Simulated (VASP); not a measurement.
# CdTe in VASP: a series of runs

Runs on CdTe. Level: PBE+D3(BJ). Tasks: relaxation of the atoms, single point.

Everything below comes from runs of VASP 6.6.1. Logs are shortened: lines on timing, memory, paths and dates and some standing lists are left out, and cuts for length are marked.

**1. The cell of the first run**

The cell holds a slab with vacuum, 4 atoms: a = 4.680 Å, b = 4.680 Å, c = 18.560 Å, α = 90.00°, β = 90.00°, γ = 120.00°.

**2. Relaxation of the atoms, PBE+D3(BJ) (layers slid over each other)**

INCAR reads:

```
SYSTEM = CdTe
PREC = Accurate
ENCUT = 450
EDIFF = 1E-7
ISMEAR = 0
SIGMA = 0.05
LREAL = .FALSE.
LASPH = .TRUE.
NELM = 120
ALGO = Normal
ISIF = 2
LWAVE = .FALSE.
LCHARG = .FALSE.
LDIPOL = .TRUE.
IDIPOL = 3
DIPOL = 0.5 0.5 0.357
GGA = PE
IVDW = 12
IBRION = 2
NSW = 40
EDIFFG = -0.003
GGA_COMPAT = .FALSE.
NELMIN = 4
NELMDL = -8
```

KPOINTS reads:

```
regular mesh
0
G
  6 6 1
  0 0 0
```

POSCAR reads:

```
CdTe
1.0
    4.6795477151      0.0000000000      0.0000000000
   -2.3397738575      4.0526071995      0.0000000000
    0.0000000000      0.0000000000     18.5598975705
Cd Te
2 2
Selective dynamics
Direct
    0.3333333333      0.6666666667      0.2798791148  F F T
    1.1111111111      1.2222222222      0.4338184088  F F T
    0.6666666667      0.3333333333      0.2424582346  F F F
    0.7777777778      1.5555555556      0.4712667620  F F T
```

Potentials or basis: VASP PAW PBE potentials, release 64 (Cd, Te).

Launch:

```console
$ cat potpaw_PBE.64/Cd/POTCAR potpaw_PBE.64/Te/POTCAR > POTCAR
$ mpirun -np 1 vasp_std > vasp.out
```

OUTCAR:

```text
SYSTEM = CdTe
   PREC = Accurate
   ENCUT = 450
   EDIFF = 1E-7
   ISMEAR = 0
   LREAL = .FALSE.
   LASPH = .TRUE.
   NELM = 120
   ISIF = 2
   GGA = PE
   IVDW = 12
   IBRION = 2
   NSW = 40
   EDIFFG = -0.003
   NELMIN = 4
   NELMDL = -8
 IVDW          = 12

 ion  position               nearest neighbor table
   1  0.333  0.667  0.280-   3 2.79   3 2.79   3 2.79   2 3.38
   2  0.111  0.222  0.434-   4 2.79   4 2.79   4 2.79   1 3.38
   3  0.667  0.333  0.242-   1 2.79   1 2.79   1 2.79
   4  0.778  0.556  0.471-   2 2.79   2 2.79   2 2.79

  LATTYP: Found a hexagonal cell.
 ALAT       =     4.6795477151
 C/A-ratio  =     3.9661733784

  Lattice vectors:

 A1 = (   4.6795477151,   0.0000000000,   0.0000000000)
 A2 = (  -2.3397738575,   4.0526071995,   0.0000000000)
 A3 = (   0.0000000000,   0.0000000000,  18.5598975705)

Analysis of symmetry for initial positions (statically):
=====================================================================
 Subroutine PRICEL returns:
 Original cell was already a primitive cell.

 Routine SETGRP: Setting up the symmetry group for a
 hexagonal supercell.

 Subroutine GETGRP returns: Found  2 space group operations
 (whereof  2 operations were pure point group operations)
 out of a pool of 24 trial point group operations.

The static configuration has the point symmetry C_1h.

Analysis of symmetry for dynamics (positions and initial velocities):
=====================================================================
 Subroutine PRICEL returns:
 Original cell was already a primitive cell.

 Routine SETGRP: Setting up the symmetry group for a
 hexagonal supercell.

 Subroutine GETGRP returns: Found  2 space group operations
 (whereof  2 operations were pure point group operations)
 out of a pool of 24 trial point group operations.

The dynamic configuration has the point symmetry C_1h.

Analysis of constrained symmetry for selective dynamics:
=====================================================================
 Subroutine PRICEL returns:
 Original cell was already a primitive cell.

 Routine SETGRP: Setting up the symmetry group for a
 hexagonal supercell.

 Subroutine GETGRP returns: Found  2 space group operations
 (whereof  2 operations were pure point group operations)
 out of a pool of 24 trial point group operations.

The constrained configuration has the point symmetry C_1h.

 Subroutine INISYM returns: Found  2 space group operations
 (whereof  2 operations are pure point group operations),
 and found     1 'primitive' translations

----------------------------------------------------------------------------------------

                                     Primitive cell

  volume of cell :     351.9767

  direct lattice vectors                    reciprocal lattice vectors
     4.679547715  0.000000000  0.000000000     0.213695866  0.123377366  0.000000000
    -2.339773857  4.052607199  0.000000000     0.000000000  0.246754731  0.000000000
     0.000000000  0.000000000 18.559897570     0.000000000  0.000000000  0.053879608

  length of vectors
     4.679547715  4.679547715 18.559897570     0.246754731  0.246754731  0.053879608

  position of ions in fractional coordinates (direct lattice)
     0.333333333  0.666666667  0.279879115
     0.111111111  0.222222222  0.433818409
     0.666666667  0.333333333  0.242458235
     0.777777778  0.555555556  0.471266762

  ion indices of the primitive-cell ions
   primitive index   ion index
                 1           1
                 2           2
                 3           3
                 4           4

----------------------------------------------------------------------------------------

 KPOINTS: regular mesh

Automatic generation of k-mesh.
 Grid dimensions read from file:
 generate k-points for:    6    6    1

 Generating k-lattice:

  Cartesian coordinates                     Fractional coordinates (reciprocal lattice)
     0.035615978  0.020562894  0.000000000     0.166666667  0.000000000  0.000000000
     0.000000000  0.041125789  0.000000000     0.000000000  0.166666667  0.000000000
     0.000000000  0.000000000  0.053879608     0.000000000  0.000000000  1.000000000

  Length of vectors
     0.041125789  0.041125789  0.053879608

  Shift w.r.t. Gamma in fractional coordinates (k-lattice)
     0.000000000  0.000000000  0.000000000

 Subroutine IBZKPT returns following result:
 ===========================================

 Found     13 irreducible k-points:

 Following reciprocal coordinates:
            Coordinates               Weight
  0.000000  0.000000  0.000000      1.000000
  0.166667  0.000000  0.000000      4.000000
  0.000000  0.166667  0.000000      2.000000
  0.333333 -0.000000  0.000000      4.000000
  0.000000  0.333333  0.000000      2.000000
  0.500000  0.000000  0.000000      2.000000
  0.000000  0.500000  0.000000      1.000000
  0.166667  0.166667  0.000000      4.000000
 -0.333333  0.166667  0.000000      2.000000
  0.333333  0.166667  0.000000      4.000000
 -0.166667  0.500000  0.000000      4.000000
  0.500000  0.333333  0.000000      4.000000
  0.333333  0.333333  0.000000      2.000000
   k-points           NKPTS =     13   k-points in BZ     NKDIM =     13   number of bands    NBANDS=     22
   number of dos      NEDOS =    301   number of ions     NIONS =      4
   total plane-waves  NPLWV = 131072
   dimension x,y,z NGX =    32 NGY =   32 NGZ =  128
   dimension x,y,z NGXF=    64 NGYF=   64 NGZF=  256
   ions per type =               2   2
   NGX,Y,Z   is equivalent  to a cutoff of  11.37, 11.37, 11.47 a.u.
   NGXF,Y,Z  is equivalent  to a cutoff of  22.74, 22.74, 22.93 a.u.
 SYSTEM =  CdTe
   PREC   = accura    normal or accurate (medium, high low for compatibility)
   ISTART =      0    job   : 0-new  1-cont  2-samecut
   ICHARG =      2    charge: 1-file 2-atom 10-const
   ISPIN  =      1    spin polarized calculation?
   LNONCOLLINEAR =      F non collinear calculations
   LSORBIT =      F    spin-orbit coupling
   LASPH  =      T    aspherical Exc in radial PAW
   ENCUT  =  450.0 eV  33.07 Ry    5.75 a.u.   8.09  8.09 32.10*2*pi/ulx,y,z
   NELM   =    120;   NELMIN=  4; NELMDL= -8     # of ELM steps
   EDIFF  = 0.1E-06   stopping-criterion for ELM
   LREAL  =      F    real-space projection
   EDIFFG = -.3E-02   stopping-criterion for IOM
   NSW    =     40    number of steps for IOM
   IBRION =      2    ionic relax: 0-MD 1-quasi-New 2-CG
   NFREE  =      1    steps in history (QN), initial steepest desc. (CG)
   ISIF   =      2    stress and relaxation
   ISYM   =      2    0-nonsym 1-usesym 2-fastsym
   POTIM  = 0.5000    time-step for ionic-motion
   TEBEG  =    0.0;   TEEND  =   0.0 temperature during run
   PSTRESS=    0.0 pullay stress
   NELECT =      36.0000    total number of electrons
   NUPDOWN=      -1.0000    fix difference up-down
   EMIN   =  10.00;   EMAX   =-10.00  energy-range for DOS
   EFERMI =   0.00;   METHOD = LEGACY
   ISMEAR =     0;   SIGMA  =   0.05  broadening in eV -4-tet -1-fermi 0-gaus
   EFERMI_NEDOS =   21; number of points for ismear=-14 and -15
   IALGO  =     38    algorithm
   IMIX   =      4    mixing-type and parameters
     AMIX     =   0.40;   BMIX     =  1.00
     AMIX_MAG =   1.60;   BMIX_MAG =  1.00
  volume/ion in A,a.u.               =      87.99       593.81
  Fermi-wavevector in a.u.,A,eV,Ry     =   0.765604  1.446782  7.975053  0.586150
  Thomas-Fermi vector in A             =   1.865761
   LORBIT       =      0    0 simple, 1 ext, 2 COOP (PROOUT), +10 PAW based schemes
   GGA     = PE    functional components
   LHFCALC =     F    Hartree Fock is set to
   AEXX    =    0.0000 exact exchange contribution
   IVDW    =    12    specifies the selected vdW correction
   LEPSILON=     F    determine dielectric tensor
   LRPA    =     F    only Hartree local field effects (RPA)
 conjugate gradient relaxation of ions
 non-spin polarized calculation
 Gauss-broadening in eV      SIGMA  =   0.05
  energy-cutoff  :      450.00
  volume of cell :      351.98
 maximum number of plane-waves:      7670
   NGX = 17   NGY = 17   NGZ = 65

--------------------------------------- Ionic step        1  -------------------------------------------

 number of electron      36.0000000 magnetization

 Free energy of the ion-electron system (eV)
  ---------------------------------------------------
  ext. energy  EPLUGINS =         0.00000000
  ---------------------------------------------------
  free energy    TOTEN  =        -8.56954576 eV

  energy without entropy =       -8.56954576  energy(sigma->0) =       -8.56954576

------------------------ aborting loop because EDIFF is reached ----------------------------------------

 Edisp (eV)   -0.95084

 E8    (eV) :    -0.4472

  FORCE on cell =-STRESS in cart. coord.  units (eV):
  Direction    XX          YY          ZZ          XY          YZ          ZX
  --------------------------------------------------------------------------------------
  -------------------------------------------------------------------------------------
  Total      -1.35757    -1.08912     0.18771    -0.00000     0.57868     0.00000
  in kB      -6.17959    -4.95762     0.85445    -0.00000     2.63412     0.00000
  external pressure =       -3.43 kB  Pullay stress =        0.00 kB
[... 103 lines left out ...]
  FREE ENERGIE OF THE ION-ELECTRON SYSTEM (eV)
  ---------------------------------------------------
  free  energy   TOTEN  =        -9.5215671072 eV

  energy  without entropy=       -9.5215671072  energy(sigma->0) =       -9.52156711

 vacuum level on the upper side and lower side of the slab       (xc-potential included)         0.011        -0.088

[... ionic steps 4 to 10 ...]

--------------------------------------- Ionic step       11  -------------------------------------------

 number of electron      35.9999997 magnetization

------------------------ aborting loop because EDIFF is reached ----------------------------------------

 Edisp (eV)   -0.94373

 E8    (eV) :    -0.4435
[... 27 lines left out ...]
  FREE ENERGIE OF THE ION-ELECTRON SYSTEM (eV)
  ---------------------------------------------------
  free  energy   TOTEN  =        -9.5231791487 eV

  energy  without entropy=       -9.5231791487  energy(sigma->0) =       -9.52317915

 dipolmoment           0.000000      0.000000     -0.000214 electrons x Angstroem

--------------------------------------- Ionic step       12  -------------------------------------------

 number of electron      35.9999987 magnetization

------------------------ aborting loop because EDIFF is reached ----------------------------------------

 Edisp (eV)   -0.93947

 E8    (eV) :    -0.4413
[... 31 lines left out ...]
  energy  without entropy=       -9.5232822996  energy(sigma->0) =       -9.52328230

--------------------------------------- Ionic step       13  -------------------------------------------

 number of electron      35.9999988 magnetization

 dipolmoment           0.000000      0.000000      0.000298 electrons x Angstroem

 Free energy of the ion-electron system (eV)
  ---------------------------------------------------
  ext. energy  EPLUGINS =         0.00000000
  ---------------------------------------------------
  free energy    TOTEN  =        -8.58288140 eV

  energy without entropy =       -8.58288140  energy(sigma->0) =       -8.58288140

 E-fermi :  -2.4464     XC(G=0):  -3.9919

 val. band max:       -2.6847985121   @ k =   0.3333   0.3333   0.0000
 cond. band min:      -1.6833445290   @ k =   0.0000   0.0000   0.0000
 fundamental gap:      1.0014539831
 Fermi energy:        -2.4464396491

 k-point     1 :       0.0000    0.0000    0.0000
  band No.  band energies     occupation
      1     -13.1476      2.00000
      2     -13.0084      2.00000
      3     -10.8366      2.00000
      4     -10.8059      2.00000
      5     -10.7902      2.00000
      6     -10.7711      2.00000
[... 314 lines left out ...]
     21       2.6942      0.00000
     22       2.7661      0.00000

------------------------ aborting loop because EDIFF is reached ----------------------------------------

 vacuum level on the upper side and lower side of the slab       (xc-potential included)        -0.035        -0.057

 Edisp (eV)   -0.94041

 E8    (eV) :    -0.4418

  FORCE on cell =-STRESS in cart. coord.  units (eV):
  Direction    XX          YY          ZZ          XY          YZ          ZX
  --------------------------------------------------------------------------------------
  -------------------------------------------------------------------------------------
  Total      -1.50656    -1.24825    -0.09838    -0.00000     0.52764     0.00000
  in kB      -6.85777    -5.68198    -0.44780    -0.00000     2.40179     0.00000
  external pressure =       -4.33 kB  Pullay stress =        0.00 kB
[... 19 lines left out ...]
  FREE ENERGIE OF THE ION-ELECTRON SYSTEM (eV)
  ---------------------------------------------------
  free  energy   TOTEN  =        -9.5232911332 eV

  energy  without entropy=       -9.5232911332  energy(sigma->0) =       -9.52329113

 reached required accuracy - stopping structural energy minimisation

 vacuum level on the upper side and lower side of the slab         2.977         2.962
```

Wall time 22 min (1 thread of Intel Xeon 8259CL, shared host); peak memory 0.43 GiB.

What came out:

```
Free energy                : -9.5233 eV
Energy gained by relaxing  : 0.7 meV/atom
Ionic steps                : 13
Band gap on the k mesh     : 1.00 eV (least direct gap 1.01 eV)
Dispersion energy per atom : -0.235 eV
```

Step by step:
```
step  energy change (eV)  largest force on free atoms (eV/Å)  pressure (GPa)
   1              0.0000                              0.0842           -0.34
   2             -0.0004                              0.0743           -0.35
   3             -0.0012                              0.0444           -0.38
   4             -0.0015                              0.0484           -0.43
   5             -0.0016                              0.0335           -0.42
   6             -0.0018                              0.0315           -0.42
   7             -0.0022                              0.0236           -0.43
   8             -0.0024                              0.0244           -0.45
   9             -0.0024                              0.0183           -0.45
  10             -0.0026                              0.0149           -0.44
  11             -0.0028                              0.0082           -0.44
  12             -0.0029                              0.0045           -0.43
  13             -0.0029                              0.0016           -0.43
```

Final structure:
```
Cd Te
1.0
     4.67955    0.00000    0.00000
    -2.33977    4.05261    0.00000
     0.00000    0.00000   18.55990
Cd Te
2 2
Direct
  0.33333 0.66667 0.28104
  0.11111 0.22222 0.43693
  0.66667 0.33333 0.24246
  0.77778 0.55556 0.47562
```

Caveat: the cell differs from its parent crystal (layers slid over each other); spin-orbit coupling is left out, which moves the levels of the heavy elements.

**3. Single point, PBE+D3(BJ) (layers slid over each other, then relaxed in part)**

INCAR reads:

```
ALGO = Normal ; DIPOL = 0.5 0.5 0.348
EDIFF = 1E-6 ; ENCUT = 400
GGA = PE ; GGA_COMPAT = F
IDIPOL = 3 ; ISIF = 2
ISMEAR = 0 ; IVDW = 12
LASPH = T ; LCHARG = T
LDIPOL = T ; LELF = T
LREAL = F ; LVACPOTAV = T
LVHAR = T ; LWAVE = F
NBANDS = 26 ; NELM = 120
NELMDL = -8 ; PREC = Accurate
SIGMA = 0.05
```

KPOINTS reads:

```
k-points
0
Gamma
  6 6 1
```

POSCAR reads:

```
CdTe
1.0
    4.6795477151      0.0000000000      0.0000000000
   -2.3397738575      4.0526071995      0.0000000000
    0.0000000000      0.0000000000     18.5598975705
Cd Te
2 2
Direct
    0.3333333334      0.6666666667      0.2922986509
    0.7777777778      0.5555555556      0.4036871838
    0.6666666667      0.3333333333      0.2424582346
    0.4444444444      0.8888888889      0.4535081756
```

Potentials or basis: VASP PAW PBE potentials, release 64 (Cd, Te).

Launch:

```console
$ cat potpaw_PBE.64/Cd/POTCAR potpaw_PBE.64/Te/POTCAR > POTCAR
$ mpirun -np 1 vasp_std > vasp.out
```

It took 2.6 min on 1 thread of Intel Xeon (Emerald Rapids), shared host; peak memory 0.39 GiB.

It converged, with:

| Quantity | Value |
| --- | --- |
| Free energy | -10.0771 eV |
| Largest force | 0.236 eV/Å |
| Band gap on the k mesh | 1.31 eV |
| Dispersion energy per atom | -0.255 eV |

Forces in eV/Å, atoms in the order of the input:
```
Cd   0.000  0.168 -0.004
Cd   0.000 -0.168  0.002
Te   0.000  0.235 -0.021
Te   0.000 -0.235  0.023
```

Levels at points of the mesh, in eV from the valence-band top:
| k point | band 16 | band 17 | band 18 | band 19 | band 20 | band 21 |
| --- | --- | --- | --- | --- | --- | --- |
| (0.00, 0.00, 0.00) | -0.34 | -0.04 | 0.00 | 1.31 | 1.50 | 4.28 |
| (0.50, 0.00, 0.00) | -1.38 | -1.09 | -0.27 | 2.49 | 2.53 | 2.85 |
| (0.00, 0.50, 0.00) | -1.04 | -1.02 | -0.67 | 2.03 | 2.29 | 3.91 |

Caveat: the cell differs from its parent crystal (layers slid over each other, then relaxed in part); spin-orbit coupling is left out, which moves the levels of the heavy elements.
